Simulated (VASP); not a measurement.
A run of VASP 6.6.1:

The input INCAR:

```
SYSTEM = Cu
PREC = Accurate
ENCUT = 520
EDIFF = 1E-6
ISMEAR = 0
SIGMA = 0.15
LREAL = .FALSE.
LASPH = .TRUE.
NELM = 60
ALGO = Fast
ISIF = 2
LWAVE = .FALSE.
LCHARG = .FALSE.
GGA = PS
NBANDS = 18
```

File KPOINTS:

```
regular mesh
0
G
  30 30 14
  0 0 0
```

The input POSCAR:

```
Cu
1.0
    2.5205910259      0.0000000000      0.0000000000
   -1.2602955130      2.1828958610      0.0000000000
    0.0000000000      0.0000000000      4.1165232698
Cu
2
Direct
    0.3333333333      0.6666666667      0.2718631097
    0.6666666667      0.3333333333      0.7281368903
```

Potentials or basis: VASP PAW PBE potentials, release 64 (Cu).

The run is started by

```bash
$ cat potpaw_PBE.64/Cu/POTCAR > POTCAR
$ mpirun -np 1 vasp_std > vasp.out
```

Hardware: 1 thread of Intel(R) Xeon(R) Platinum 8488C (Sapphire Rapids), on a shared host.

Problem. How long does it take, and how much memory?

Solution. Wall time 5.4 min on 1 thread of Intel(R) Xeon(R) Platinum 8488C (Sapphire Rapids) (shared host), peak memory 0.47 GiB. Counts: scf iterations 14, k points 1178.
